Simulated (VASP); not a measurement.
# WS2 in VASP: single point with PBEsol+D4

Aim: the single point of WS2 with PBEsol+D4.

Everything below comes from runs of VASP 6.6.1. Logs are shortened: lines on timing, memory, paths and dates and some standing lists are left out, and cuts for length are marked.

## Step 1: The cell of the first run

The cell holds a slab with vacuum, 12 atoms: a = 6.092 Å, b = 6.092 Å, c = 23.800 Å, α = 90.00°, β = 90.00°, γ = 120.00°.

## Step 2: Single point, PBEsol+D4

INCAR

```
SYSTEM = WS2
ALGO = Normal
DIPOL = 0.5 0.5 0.382
EDIFF = 1E-6
ENCUT = 400
GGA = PS
GGA_COMPAT = .FALSE.
IDIPOL = 3
ISIF = 2
ISMEAR = 0
IVDW = 13
LASPH = .TRUE.
LCHARG = .TRUE.
LDIPOL = .TRUE.
LELF = .TRUE.
LREAL = .FALSE.
LVACPOTAV = .TRUE.
LVHAR = .TRUE.
LWAVE = .FALSE.
NBANDS = 64
NELM = 120
NELMDL = -8
PREC = Accurate
SIGMA = 0.04
```

KPOINTS

```
k-points
0
G
  6 6 1
  0 0 0
```

POSCAR

```
WS2
1.0
    6.0921937604      0.0000000000      0.0000000000
   -3.0460968802      5.2759945613      0.0000000000
    0.0000000000      0.0000000000     23.8000000000
S W
8 4
Direct
    0.3333333333      0.1666666667      0.3151088407
    0.3334753621      0.6660139883      0.3151325290
    0.8328529980      0.1653238307      0.3151108084
    0.8341729987      0.6661233056      0.3151075893
    0.3333294917      0.1676363085      0.4496814134
    0.3334877851      0.6660297759      0.4500934774
    0.8318078806      0.1643105881      0.4496833765
    0.8352311886      0.6661217556      0.4496521369
    0.1660690417      0.3328805126      0.3824941252
    0.1677197598      0.8334114713      0.3824819724
    0.6667683006      0.3326757453      0.3824299061
    0.6666239812      0.8318102618      0.3824877418
```

Potentials or basis: VASP PAW PBE potentials, release 64 (S, W_sv).

Launch:

```sh
cat potpaw_PBE.64/S/POTCAR potpaw_PBE.64/W_sv/POTCAR > POTCAR
mpirun -np 1 vasp_std > vasp.out
```

OUTCAR:

```text
SYSTEM = WS2
   EDIFF = 1E-6
   ENCUT = 400
   GGA = PS
   ISIF = 2
   ISMEAR = 0
   IVDW = 13
   LASPH = .TRUE.
   LREAL = .FALSE.
   NELM = 120
   NELMDL = -8
   PREC = Accurate

 ion  position               nearest neighbor table
   1  0.333  0.167  0.315-  11 2.38  10 2.38   9 2.38
   2  0.333  0.666  0.315-  10 2.38  12 2.38   9 2.38
   3  0.833  0.165  0.315-  11 2.38   9 2.38  12 2.38
   4  0.834  0.666  0.315-  11 2.38  12 2.38  10 2.38
   5  0.333  0.168  0.450-   9 2.37  11 2.38  10 2.38
   6  0.333  0.666  0.450-   9 2.38  12 2.38  10 2.38
   7  0.832  0.164  0.450-  12 2.37  11 2.38   9 2.38
   8  0.835  0.666  0.450-  10 2.37  11 2.38  12 2.38
   9  0.166  0.333  0.382-   5 2.37   2 2.38   3 2.38   7 2.38   1 2.38   6 2.38  11 3.04  10 3.04
                            12 3.04  12 3.05  10 3.05  11 3.05
  10  0.168  0.833  0.382-   8 2.37   2 2.38   1 2.38   5 2.38   4 2.38   6 2.38  11 3.04  12 3.04
                             9 3.04   9 3.05  12 3.05  11 3.05
  11  0.667  0.333  0.382-   8 2.38   7 2.38   5 2.38   3 2.38   1 2.38   4 2.38  10 3.04   9 3.04
                            12 3.04  12 3.05   9 3.05  10 3.05
  12  0.667  0.832  0.382-   7 2.37   2 2.38   4 2.38   8 2.38   3 2.38   6 2.38  11 3.04  10 3.04
                             9 3.04   9 3.05  10 3.05  11 3.05

  LATTYP: Found a hexagonal cell.
 ALAT       =     6.0921937604
 C/A-ratio  =     3.9066387144

  Lattice vectors:

 A1 = (   6.0921937604,   0.0000000000,   0.0000000000)
 A2 = (  -3.0460968802,   5.2759945613,   0.0000000000)
 A3 = (   0.0000000000,   0.0000000000,  23.8000000000)

Analysis of symmetry for initial positions (statically):
=====================================================================
 Subroutine PRICEL returns:
 Original cell was already a primitive cell.

 Routine SETGRP: Setting up the symmetry group for a
 hexagonal supercell.

 Subroutine GETGRP returns: Found  1 space group operations
 (whereof  1 operations were pure point group operations)
 out of a pool of 24 trial point group operations.

The static configuration has the point symmetry C_1 .

Analysis of symmetry for dynamics (positions and initial velocities):
=====================================================================
 Subroutine PRICEL returns:
 Original cell was already a primitive cell.

 Routine SETGRP: Setting up the symmetry group for a
 hexagonal supercell.

 Subroutine GETGRP returns: Found  1 space group operations
 (whereof  1 operations were pure point group operations)
 out of a pool of 24 trial point group operations.

The dynamic configuration has the point symmetry C_1 .

 Subroutine INISYM returns: Found  1 space group operations
 (whereof  1 operations are pure point group operations),
 and found     1 'primitive' translations

----------------------------------------------------------------------------------------

                                     Primitive cell

  volume of cell :     764.9887

  direct lattice vectors                    reciprocal lattice vectors
     6.092193760  0.000000000  0.000000000     0.164144484  0.094768862  0.000000000
    -3.046096880  5.275994561  0.000000000     0.000000000  0.189537724  0.000000000
     0.000000000  0.000000000 23.800000000     0.000000000  0.000000000  0.042016807

  length of vectors
     6.092193760  6.092193760 23.800000000     0.189537724  0.189537724  0.042016807

  position of ions in fractional coordinates (direct lattice)
     0.333333333  0.166666667  0.315108841
     0.333475362  0.666013988  0.315132529
     0.832852998  0.165323831  0.315110808
     0.834172999  0.666123306  0.315107589
     0.333329492  0.167636309  0.449681413
     0.333487785  0.666029776  0.450093477
     0.831807881  0.164310588  0.449683376
     0.835231189  0.666121756  0.449652137
     0.166069042  0.332880513  0.382494125
     0.167719760  0.833411471  0.382481972
     0.666768301  0.332675745  0.382429906
     0.666623981  0.831810262  0.382487742

  ion indices of the primitive-cell ions
   primitive index   ion index
                 1           1
                 2           2
                 3           3
                 4           4
                 5           5
                 6           6
                 7           7
                 8           8
                 9           9
                10          10
                11          11
                12          12

----------------------------------------------------------------------------------------

 KPOINTS: k-points

Automatic generation of k-mesh.
 Grid dimensions read from file:
 generate k-points for:    6    6    1

 Generating k-lattice:

  Cartesian coordinates                     Fractional coordinates (reciprocal lattice)
     0.027357414  0.015794810  0.000000000     0.166666667  0.000000000  0.000000000
     0.000000000  0.031589621  0.000000000     0.000000000  0.166666667  0.000000000
     0.000000000  0.000000000  0.042016807     0.000000000  0.000000000  1.000000000

  Length of vectors
     0.031589621  0.031589621  0.042016807

  Shift w.r.t. Gamma in fractional coordinates (k-lattice)
     0.000000000  0.000000000  0.000000000

 Subroutine IBZKPT returns following result:
 ===========================================

 Found     20 irreducible k-points:

 Following reciprocal coordinates:
            Coordinates               Weight
  0.000000  0.000000  0.000000      1.000000
  0.166667  0.000000  0.000000      2.000000
  0.000000  0.166667  0.000000      2.000000
 -0.166667  0.166667  0.000000      2.000000
  0.333333  0.000000  0.000000      2.000000
  0.000000  0.333333  0.000000      2.000000
[... 12 lines left out ...]
  0.500000 -0.166667  0.000000      2.000000
  0.333333  0.333333  0.000000      2.000000
   k-points           NKPTS =     20   k-points in BZ     NKDIM =     20   number of bands    NBANDS=     64
   number of dos      NEDOS =    301   number of ions     NIONS =     12
   total plane-waves  NPLWV = 256000
   dimension x,y,z NGX =    40 NGY =   40 NGZ =  160
   dimension x,y,z NGXF=    80 NGYF=   80 NGZF=  320
   ions per type =               8   4
   NGX,Y,Z   is equivalent  to a cutoff of  10.92, 10.92, 11.18 a.u.
   NGXF,Y,Z  is equivalent  to a cutoff of  21.83, 21.83, 22.35 a.u.
 SYSTEM =  WS2
   PREC   = accura    normal or accurate (medium, high low for compatibility)
   ISTART =      0    job   : 0-new  1-cont  2-samecut
   ICHARG =      2    charge: 1-file 2-atom 10-const
   ISPIN  =      1    spin polarized calculation?
   LNONCOLLINEAR =      F non collinear calculations
   LSORBIT =      F    spin-orbit coupling
   LASPH  =      T    aspherical Exc in radial PAW
   ENCUT  =  400.0 eV  29.40 Ry    5.42 a.u.   9.93  9.93 38.81*2*pi/ulx,y,z
   NELM   =    120;   NELMIN=  2; NELMDL= -8     # of ELM steps
   EDIFF  = 0.1E-05   stopping-criterion for ELM
   LREAL  =      F    real-space projection
   EDIFFG = 0.1E-04   stopping-criterion for IOM
   NSW    =      0    number of steps for IOM
   IBRION =     -1    ionic relax: 0-MD 1-quasi-New 2-CG
   NFREE  =      0    steps in history (QN), initial steepest desc. (CG)
   ISIF   =      2    stress and relaxation
   ISYM   =      2    0-nonsym 1-usesym 2-fastsym
   POTIM  = 0.5000    time-step for ionic-motion
   TEBEG  =    0.0;   TEEND  =   0.0 temperature during run
   PSTRESS=    0.0 pullay stress
   NELECT =     104.0000    total number of electrons
   NUPDOWN=      -1.0000    fix difference up-down
   EMIN   =  10.00;   EMAX   =-10.00  energy-range for DOS
   EFERMI =   0.00;   METHOD = LEGACY
   ISMEAR =     0;   SIGMA  =   0.04  broadening in eV -4-tet -1-fermi 0-gaus
   EFERMI_NEDOS =   21; number of points for ismear=-14 and -15
   IALGO  =     38    algorithm
   IMIX   =      4    mixing-type and parameters
     AMIX     =   0.40;   BMIX     =  1.00
     AMIX_MAG =   1.60;   BMIX_MAG =  1.00
  volume/ion in A,a.u.               =      63.75       430.20
  Fermi-wavevector in a.u.,A,eV,Ry     =   0.841785  1.590742  9.641105  0.708601
  Thomas-Fermi vector in A             =   1.956385
   LORBIT       =      0    0 simple, 1 ext, 2 COOP (PROOUT), +10 PAW based schemes
   GGA     = PS    functional components
   LHFCALC =     F    Hartree Fock is set to
   AEXX    =    0.0000 exact exchange contribution
   IVDW    =    13    specifies the selected vdW correction
   LEPSILON=     F    determine dielectric tensor
   LRPA    =     F    only Hartree local field effects (RPA)
 non-spin polarized calculation
 Gauss-broadening in eV      SIGMA  =   0.04
  energy-cutoff  :      400.00
  volume of cell :      764.99
 maximum number of plane-waves:     13923
   NGX = 19   NGY = 19   NGZ = 77

 dipolmoment           0.000000      0.000000     -0.000002 electrons x Angstroem

 number of electron     103.9999998 magnetization

 dipolmoment           0.000000      0.000000      0.000144 electrons x Angstroem

 Free energy of the ion-electron system (eV)
  ---------------------------------------------------
  ext. energy  EPLUGINS =         0.00000000
  ---------------------------------------------------
  free energy    TOTEN  =      -100.55081576 eV

  energy without entropy =     -100.55081576  energy(sigma->0) =     -100.55081576

 E-fermi :  -1.9247     XC(G=0):  -3.4053

 val. band max:       -2.1562540150   @ k =   0.3333   0.3333   0.0000
 cond. band min:      -0.3341399164   @ k =   0.3333   0.3333   0.0000
 fundamental gap:      1.8221140986
 Fermi energy:        -1.9247239543

 k-point     1 :       0.0000    0.0000    0.0000
  band No.  band energies     occupation
      1     -75.9378      2.00000
      2     -75.9067      2.00000
      3     -75.9067      2.00000
      4     -75.9056      2.00000
      5     -40.4965      2.00000
      6     -40.4965      2.00000
[... 56 lines left out ...]
     63       1.9307      0.00000
     64       1.9367      0.00000

 k-point     2 :       0.1667    0.0000    0.0000
  band No.  band energies     occupation
      1     -75.9357      2.00000
      2     -75.9085      2.00000
      3     -75.9067      2.00000
      4     -75.9058      2.00000
      5     -40.4778      2.00000
      6     -40.4771      2.00000
[... 56 lines left out ...]
     63       1.9067      0.00000
     64       2.1020      0.00000

 k-point     3 :       0.0000    0.1667    0.0000
  band No.  band energies     occupation
      1     -75.9357      2.00000
      2     -75.9085      2.00000
      3     -75.9067      2.00000
      4     -75.9058      2.00000
      5     -40.4778      2.00000
      6     -40.4771      2.00000
[... 1128 lines left out ...]
     63       1.4692      0.00000
     64       2.0085      0.00000

 k-point    20 :       0.3333    0.3333    0.0000
  band No.  band energies     occupation
      1     -75.9186      2.00000
      2     -75.9184      2.00000
      3     -75.9174      2.00000
      4     -75.9023      2.00000
      5     -40.3619      2.00000
      6     -40.3162      2.00000
[... 56 lines left out ...]
     63       1.0747      0.00000
     64       2.1145      0.00000

------------------------ aborting loop because EDIFF is reached ----------------------------------------

 vacuum level on the upper side and lower side of the slab       (xc-potential included)        -0.111        -0.108

  DFT-D4 for vdW energy calculation

  Edisp (eV):   -2.21133

  FORCE on cell =-STRESS in cart. coord.  units (eV):
  Direction    XX          YY          ZZ          XY          YZ          ZX
  --------------------------------------------------------------------------------------
  -------------------------------------------------------------------------------------
  Total      11.67767    11.67776     0.21490     0.00001     0.00263    -0.00379
  in kB      24.45749    24.45767     0.45008     0.00001     0.00551    -0.00794
  external pressure =       16.46 kB  Pullay stress =        0.00 kB

 VOLUME and BASIS-vectors are now :
 -----------------------------------------------------------------------------
  energy-cutoff  :      400.00
  volume of cell :      764.99
      direct lattice vectors                 reciprocal lattice vectors
     6.092193760  0.000000000  0.000000000     0.164144484  0.094768862  0.000000000
    -3.046096880  5.275994561  0.000000000     0.000000000  0.189537724  0.000000000
     0.000000000  0.000000000 23.800000000     0.000000000  0.000000000  0.042016807

 POSITION                                       TOTAL-FORCE (eV/Angst)
 -----------------------------------------------------------------------------------
      1.52305      0.87933      7.49959         0.001436     -0.003601     -0.011578
      0.00285      3.51389      7.50015        -0.000173      0.000280     -0.018387
      4.57031      0.87225      7.49964         0.001750      0.000985     -0.011571
      3.05287      3.51446      7.49956        -0.001486      0.001248     -0.011296
      1.52007      0.88445     10.70242         0.055538     -0.064798      0.068542
      0.00288      3.51397     10.71222        -0.001035      0.000821     -0.068379
      4.56703      0.86690     10.70246         0.030401      0.078548      0.068588
      3.05932      3.51445     10.70172        -0.085792     -0.014057      0.077782
     -0.00226      1.75628      9.10336         0.018176      0.007610     -0.022408
     -1.51687      4.39707      9.10307        -0.002856     -0.018806     -0.021303
      3.04872      1.75520      9.10183         0.000317      0.000153     -0.027807
      1.52743      4.38863      9.10321        -0.016276      0.011615     -0.022183
 -----------------------------------------------------------------------------------
    total drift:                                0.000149     -0.000052     -0.000032

  FREE ENERGIE OF THE ION-ELECTRON SYSTEM (eV)
  ---------------------------------------------------
  free  energy   TOTEN  =      -102.7621453704 eV

  energy  without entropy=     -102.7621453704  energy(sigma->0) =     -102.76214537

 vacuum level on the upper side and lower side of the slab         3.427         3.426
```

Wall time 35 min (1 thread of Intel Xeon 8259CL, shared host); peak memory 0.82 GiB.

What came out:

```yaml
Free_energy: -102.7621 eV
Largest_force: 0.117 eV/Å
Band_gap_on_the_k_mesh: 1.82 eV
Dispersion_energy_per_atom: -0.184 eV
Ionisation_potential_of_the_upper_face: 5.58 eV
```

Forces in eV/Å, atoms in the order of the input:
```
S    0.001 -0.004 -0.012
S    0.000  0.000 -0.018
S    0.002  0.001 -0.012
S   -0.001  0.001 -0.011
S    0.056 -0.065  0.069
S   -0.001  0.001 -0.068
S    0.030  0.079  0.069
S   -0.086 -0.014  0.078
W    0.018  0.008 -0.022
W   -0.003 -0.019 -0.021
W    0.000  0.000 -0.028
W   -0.016  0.012 -0.022
```

Levels at points of the mesh, in eV from the valence-band top:
```tsv
k point	band 50	band 51	band 52	band 53	band 54	band 55
(0.00, 0.00, 0.00)	-0.90	-0.89	-0.59	3.27	3.27	3.33
(0.50, 0.00, 0.00)	-1.15	-0.61	-0.60	2.12	2.13	2.48
(0.00, 0.50, 0.00)	-1.15	-0.61	-0.60	2.12	2.13	2.48
(0.50, 0.50, 0.00)	-1.15	-0.61	-0.60	2.12	2.13	2.48
```

Caveat: the PAW data sets were made with another functional, which shifts forces and pressure a little; spin-orbit coupling is left out, which moves the levels of the heavy elements.
